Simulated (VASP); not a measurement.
# MnS (Fm-3m) in VASP: density of states with PBE

Aim: the density of states of MnS with PBE.

Everything below comes from runs of VASP 6.6.1. Logs are shortened: lines on timing, memory, paths and dates and some standing lists are left out, and cuts for length are marked.

**1. The cell of the first run**

It takes space group Fm-3m (No. 225, cubic). The conventional cell has a = 4.692 Å, b = 4.692 Å, c = 4.692 Å, α = 90.00°, β = 90.00°, γ = 90.00°. Within 3.1 Å of Mn (site symmetry m-3m) lie 6 S at 2.35 Å. Within 3.1 Å of S (site symmetry m-3m) lie 6 Mn at 2.35 Å.

**2. Density of states, PBE**

POSCAR reads:

```
MnS
1.0
    0.0000000000      2.3459927727      2.3459927727
    2.3459927727      0.0000000000      2.3459927727
    2.3459927727      2.3459927727      0.0000000000
Mn S
1 1
Direct
    0.0000000000      0.0000000000      0.0000000000
    0.5000000000      0.5000000000      0.5000000000
```

INCAR.step1 reads:

```
  PREC = Accurate
  ENCUT = 520
  EDIFF = 1E-7
  ISMEAR = 0
  SIGMA = 0.05
  LREAL = False
  LASPH = True
  NELM = 80
  ALGO = Normal
  ISIF = 2
  LWAVE = False
  LCHARG = True
  LMAXMIX = 4
  GGA = PE
  NBANDS = 16
```

KPOINTS.step1 reads:

```
regular mesh
0
Gamma
  12 12 12
```

INCAR.step2 reads:

```
  PREC = Accurate
  ENCUT = 520
  EDIFF = 1E-7
  ISMEAR = -5
  SIGMA = 0.05
  LREAL = False
  LASPH = True
  NELM = 80
  ALGO = Normal
  ISIF = 2
  LWAVE = False
  LCHARG = False
  LMAXMIX = 4
  GGA = PE
  LORBIT = 11
  NBANDS = 16
  NEDOS = 1001
  ICHARG = 11
```

KPOINTS.step2 reads:

```
regular mesh
0
Gamma
  18 18 18
```

Potentials or basis: VASP PAW PBE potentials, release 64 (Mn_pv, S).

Launch:

```console
$ cat potpaw_PBE.64/Mn_pv/POTCAR potpaw_PBE.64/S/POTCAR > POTCAR
$ cp INCAR.step1 INCAR
$ cp KPOINTS.step1 KPOINTS
$ mpirun -np 1 vasp_std > vasp.out
$ cp INCAR.step2 INCAR
$ cp KPOINTS.step2 KPOINTS
$ mpirun -np 1 vasp_std > vasp.out
```

OUTCAR:

```text
PREC = Accurate
   ENCUT = 520
   EDIFF = 1E-7
   ISMEAR = -5
   LREAL = False
   LASPH = True
   NELM = 80
   ISIF = 2
   GGA = PE
   LORBIT = 11
   ICHARG = 11

 ion  position               nearest neighbor table
   1  0.000  0.000  0.000-   2 2.35   2 2.35   2 2.35   2 2.35   2 2.35   2 2.35
   2  0.500  0.500  0.500-   1 2.35   1 2.35   1 2.35   1 2.35   1 2.35   1 2.35

  LATTYP: Found a face centered cubic cell.
 ALAT       =     4.6919855454

  Lattice vectors:

 A1 = (   0.0000000000,   2.3459927727,   2.3459927727)
 A2 = (   2.3459927727,   0.0000000000,   2.3459927727)
 A3 = (   2.3459927727,   2.3459927727,   0.0000000000)

Analysis of symmetry for initial positions (statically):
=====================================================================
 Subroutine PRICEL returns:
 Original cell was already a primitive cell.

 Routine SETGRP: Setting up the symmetry group for a
 face centered cubic supercell.

 Subroutine GETGRP returns: Found 48 space group operations
 (whereof 48 operations were pure point group operations)
 out of a pool of 48 trial point group operations.

The static configuration has the point symmetry O_h .

Analysis of symmetry for dynamics (positions and initial velocities):
=====================================================================
 Subroutine PRICEL returns:
 Original cell was already a primitive cell.

 Routine SETGRP: Setting up the symmetry group for a
 face centered cubic supercell.

 Subroutine GETGRP returns: Found 48 space group operations
 (whereof 48 operations were pure point group operations)
 out of a pool of 48 trial point group operations.

The dynamic configuration has the point symmetry O_h .

 Subroutine INISYM returns: Found 48 space group operations
 (whereof 48 operations are pure point group operations),
 and found     1 'primitive' translations

----------------------------------------------------------------------------------------

                                     Primitive cell

  volume of cell :      25.8232

  direct lattice vectors                    reciprocal lattice vectors
     0.000000000  2.345992773  2.345992773    -0.213129386  0.213129386  0.213129386
     2.345992773  0.000000000  2.345992773     0.213129386 -0.213129386  0.213129386
     2.345992773  2.345992773  0.000000000     0.213129386  0.213129386 -0.213129386

  length of vectors
     3.317734796  3.317734796  3.317734796     0.369150926  0.369150926  0.369150926

  position of ions in fractional coordinates (direct lattice)
     0.000000000  0.000000000  0.000000000
     0.500000000  0.500000000  0.500000000

  ion indices of the primitive-cell ions
   primitive index   ion index
                 1           1
                 2           2

----------------------------------------------------------------------------------------

 KPOINTS: regular mesh

Automatic generation of k-mesh.
 Grid dimensions read from file:
 generate k-points for:   18   18   18

 Generating k-lattice:

  Cartesian coordinates                     Fractional coordinates (reciprocal lattice)
    -0.011840521  0.011840521  0.011840521     0.055555556  0.000000000  0.000000000
     0.011840521 -0.011840521  0.011840521     0.000000000  0.055555556  0.000000000
     0.011840521  0.011840521 -0.011840521     0.000000000  0.000000000  0.055555556

  Length of vectors
     0.020508385  0.020508385  0.020508385

  Shift w.r.t. Gamma in fractional coordinates (k-lattice)
     0.000000000  0.000000000  0.000000000

 TETIRR: Found    806 inequivalent tetrahedra from    34992

 Subroutine IBZKPT returns following result:
 ===========================================

 Found    195 irreducible k-points:

 Following reciprocal coordinates:
            Coordinates               Weight
  0.000000  0.000000  0.000000      1.000000
  0.055556  0.000000  0.000000      8.000000
  0.111111  0.000000  0.000000      8.000000
  0.166667  0.000000  0.000000      8.000000
  0.222222  0.000000  0.000000      8.000000
  0.277778  0.000000  0.000000      8.000000
[... 16 lines left out ...]
 -0.277778  0.055556  0.000000     24.000000
 -0.222222  0.055556  0.000000     24.000000
 [... further k-points ...]
   k-points           NKPTS =    195   k-points in BZ     NKDIM =    195   number of bands    NBANDS=     16
   number of dos      NEDOS =   1001   number of ions     NIONS =      2
   total plane-waves  NPLWV =  21952
   dimension x,y,z NGX =    28 NGY =   28 NGZ =   28
   dimension x,y,z NGXF=    56 NGYF=   56 NGZF=   56
   ions per type =               1   1
   NGX,Y,Z   is equivalent  to a cutoff of  14.03, 14.03, 14.03 a.u.
   NGXF,Y,Z  is equivalent  to a cutoff of  28.06, 28.06, 28.06 a.u.
 SYSTEM =  unknown system
   PREC   = accura    normal or accurate (medium, high low for compatibility)
   ISTART =      0    job   : 0-new  1-cont  2-samecut
   ICHARG =     11    charge: 1-file 2-atom 10-const
   ISPIN  =      1    spin polarized calculation?
   LNONCOLLINEAR =      F non collinear calculations
   LSORBIT =      F    spin-orbit coupling
   LASPH  =      T    aspherical Exc in radial PAW
   ENCUT  =  520.0 eV  38.22 Ry    6.18 a.u.   6.17  6.17  6.17*2*pi/ulx,y,z
   NELM   =     80;   NELMIN=  2; NELMDL=  0     # of ELM steps
   EDIFF  = 0.1E-06   stopping-criterion for ELM
   LREAL  =      F    real-space projection
   EDIFFG = 0.1E-05   stopping-criterion for IOM
   NSW    =      0    number of steps for IOM
   IBRION =     -1    ionic relax: 0-MD 1-quasi-New 2-CG
   NFREE  =      0    steps in history (QN), initial steepest desc. (CG)
   ISIF   =      2    stress and relaxation
   ISYM   =      2    0-nonsym 1-usesym 2-fastsym
   POTIM  = 0.5000    time-step for ionic-motion
   TEBEG  =    0.0;   TEEND  =   0.0 temperature during run
   PSTRESS=    0.0 pullay stress
   NELECT =      19.0000    total number of electrons
   NUPDOWN=      -1.0000    fix difference up-down
   EMIN   =  10.00;   EMAX   =-10.00  energy-range for DOS
   EFERMI =   0.00;   METHOD = LEGACY
   ISMEAR =    -5;   SIGMA  =   0.05  broadening in eV -4-tet -1-fermi 0-gaus
   EFERMI_NEDOS =   21; number of points for ismear=-14 and -15
   IALGO  =     38    algorithm
   IMIX   =      4    mixing-type and parameters
     AMIX     =   0.40;   BMIX     =  1.00
     AMIX_MAG =   1.60;   BMIX_MAG =  1.00
  volume/ion in A,a.u.               =      12.91        87.13
  Fermi-wavevector in a.u.,A,eV,Ry     =   1.477937  2.792897 29.719190  2.184299
  Thomas-Fermi vector in A             =   2.592280
   LORBIT       =     11    0 simple, 1 ext, 2 COOP (PROOUT), +10 PAW based schemes
   GGA     = PE    functional components
   LHFCALC =     F    Hartree Fock is set to
   AEXX    =    0.0000 exact exchange contribution
   IVDW    =     0    specifies the selected vdW correction
   LEPSILON=     F    determine dielectric tensor
   LRPA    =     F    only Hartree local field effects (RPA)
 non-spin polarized calculation
 Fermi weights with tetrahedron method with Bloechl corrections
  energy-cutoff  :      520.00
  volume of cell :       25.82
 maximum number of plane-waves:       725
 NGX is ok and might be reduce to    28

 number of electron      18.9999990 magnetization

 Free energy of the ion-electron system (eV)
  ---------------------------------------------------
  ext. energy  EPLUGINS =         0.00000000
  ---------------------------------------------------
  free energy    TOTEN  =       -12.81284889 eV

  energy without entropy =      -12.81284889  energy(sigma->0) =      -12.81284889

 E-fermi :  10.0220     XC(G=0): -12.3440

 val. band max:       10.0210827202   @ k =  -0.4444   0.3889   0.0556
 cond. band min:      10.0120924798   @ k =  -0.3333   0.5000   0.1667
 fundamental gap:     -0.0089902404
 Fermi energy:        10.0219969940

 k-point     1 :       0.0000    0.0000    0.0000
  band No.  band energies     occupation
      1     -37.9375      2.00000
      2     -37.9375      2.00000
      3     -37.9375      2.00000
      4      -6.4889      2.00000
      5       8.2471      2.00000
      6       8.2471      2.00000
[... 8 lines left out ...]
     15      20.4593      0.00000
     16      20.4593      0.00000

 k-point     2 :       0.0556    0.0000    0.0000
  band No.  band energies     occupation
      1     -37.9387      2.00000
      2     -37.9376      2.00000
      3     -37.9376      2.00000
      4      -6.4413      2.00000
      5       7.6326      2.00000
      6       7.7014      2.00000
[... 8 lines left out ...]
     15      20.4460      0.00000
     16      20.4460      0.00000

 k-point     3 :       0.1111    0.0000    0.0000
  band No.  band energies     occupation
      1     -37.9425      2.00000
      2     -37.9381      2.00000
      3     -37.9381      2.00000
      4      -6.3001      2.00000
      5       6.7845      2.00000
      6       7.1111      2.00000
[... 8 lines left out ...]
     15      20.3619      0.00000
     16      20.3619      0.00000

 k-point     4 :       0.1667    0.0000    0.0000
  band No.  band energies     occupation
      1     -37.9484      2.00000
      2     -37.9389      2.00000
      3     -37.9389      2.00000
      4      -6.0713      2.00000
      5       5.8181      2.00000
      6       6.5778      2.00000
[... 8 lines left out ...]
     15      20.0659      0.00000
     16      20.0659      0.00000

 k-point     5 :       0.2222    0.0000    0.0000
  band No.  band energies     occupation
      1     -37.9554      2.00000
      2     -37.9398      2.00000
      3     -37.9398      2.00000
      4      -5.7657      2.00000
      5       4.8130      2.00000
      6       6.1131      2.00000
[... 8 lines left out ...]
     15      19.4607      0.00000
     16      19.4607      0.00000

 k-point     6 :       0.2778    0.0000    0.0000
  band No.  band energies     occupation
      1     -37.9630      2.00000
      2     -37.9407      2.00000
      3     -37.9407      2.00000
      4      -5.4014      2.00000
      5       3.8351      2.00000
      6       5.7242      2.00000
[... 8 lines left out ...]
     15      18.6836      0.00000
     16      20.4697      0.00000
[... 267 lines left out ...]
 k-point    21 :      -0.3889    0.0556    0.0000
  band No.  band energies     occupation
      1     -37.9770      2.00000
      2     -37.9439      2.00000
      3     -37.9425      2.00000
      4      -4.5089      2.00000
      5       2.0445      2.00000
      6       5.1085      2.00000
[... 8 lines left out ...]
     15      17.2243      0.00000
     16      22.4974      0.00000

 k-point    22 :      -0.3333    0.0556    0.0000
  band No.  band energies     occupation
      1     -37.9719      2.00000
      2     -37.9433      2.00000
      3     -37.9416      2.00000
      4      -4.8547      2.00000
      5       2.6973      2.00000
      6       5.2844      2.00000
[... 8 lines left out ...]
     15      17.8053      0.00000
     16      21.6627      0.00000

 k-point    23 :      -0.2778    0.0556    0.0000
  band No.  band energies     occupation
      1     -37.9654      2.00000
      2     -37.9425      2.00000
      3     -37.9406      2.00000
      4      -5.2420      2.00000
      5       3.5208      2.00000
      6       5.5380      2.00000
[... 8 lines left out ...]
     15      18.4327      0.00000
     16      20.6784      0.00000

 k-point    24 :      -0.2222    0.0556    0.0000
  band No.  band energies     occupation
      1     -37.9581      2.00000
      2     -37.9415      2.00000
      3     -37.9396      2.00000
      4      -5.6152      2.00000
      5       4.4407      2.00000
      6       5.8706      2.00000
[... 8 lines left out ...]
     15      19.1704      0.00000
     16      19.8147      0.00000

 [... further k-points ...]

------------------------ aborting loop because EDIFF is reached ----------------------------------------

  FORCE on cell =-STRESS in cart. coord.  units (eV):
  Direction    XX          YY          ZZ          XY          YZ          ZX
  --------------------------------------------------------------------------------------
  -------------------------------------------------------------------------------------
  Total        0.1463343      0.1463343      0.1463343      0.0000000      0.0000000      0.0000000
  in kB        9.0791817      9.0791817      9.0791817      0.0000000      0.0000000      0.0000000
  external PRESSURE =       9.0791817 kB  Pullay stress =       0.0000000 kB

 VOLUME and BASIS-vectors are now :
 -----------------------------------------------------------------------------
  energy-cutoff  :      520.00
  volume of cell :       25.82
      direct lattice vectors                 reciprocal lattice vectors
     0.000000000  2.345992773  2.345992773    -0.213129386  0.213129386  0.213129386
     2.345992773  0.000000000  2.345992773     0.213129386 -0.213129386  0.213129386
     2.345992773  2.345992773  0.000000000     0.213129386  0.213129386 -0.213129386

 POSITION                                       TOTAL-FORCE (eV/Angst)
 -----------------------------------------------------------------------------------
      0.00000      0.00000      0.00000        -0.000000     -0.000000     -0.000000
      2.34599      2.34599      2.34599         0.000000      0.000000      0.000000
 -----------------------------------------------------------------------------------
    total drift:                               -0.000000      0.000000      0.000000

  FREE ENERGIE OF THE ION-ELECTRON SYSTEM (eV)
  ---------------------------------------------------
  free  energy   TOTEN  =       -12.8128488880 eV

  energy  without entropy=      -12.8128488880  energy(sigma->0) =      -12.81284889

 total charge

# of ion       s       p       d       tot
------------------------------------------
    1        0.262   6.246   5.291  11.798
    2        1.315   2.406   0.000   3.721
--------------------------------------------------
tot          1.577   8.652   5.291  15.519
```

Run time: 2.6 min. Hardware: 1 thread of Intel Xeon Platinum 8259CL at 2.50GHz (Skylake/Cascade Lake), shared host; peak memory 0.2 GiB.

What came out:

```yaml
Valence_electrons_inside_the_program's_atomic_spheres: Mn 11.80; S 3.72
```

Caveat: the run has no spin polarisation; semilocal functionals often make such compounds metallic where correlation or magnetic order opens a gap, which also shifts bond lengths; tetrahedron occupations give inexact forces and stress in metals. Spin polarisation is off, so any magnetic state and its effect on volume and gap are missing.
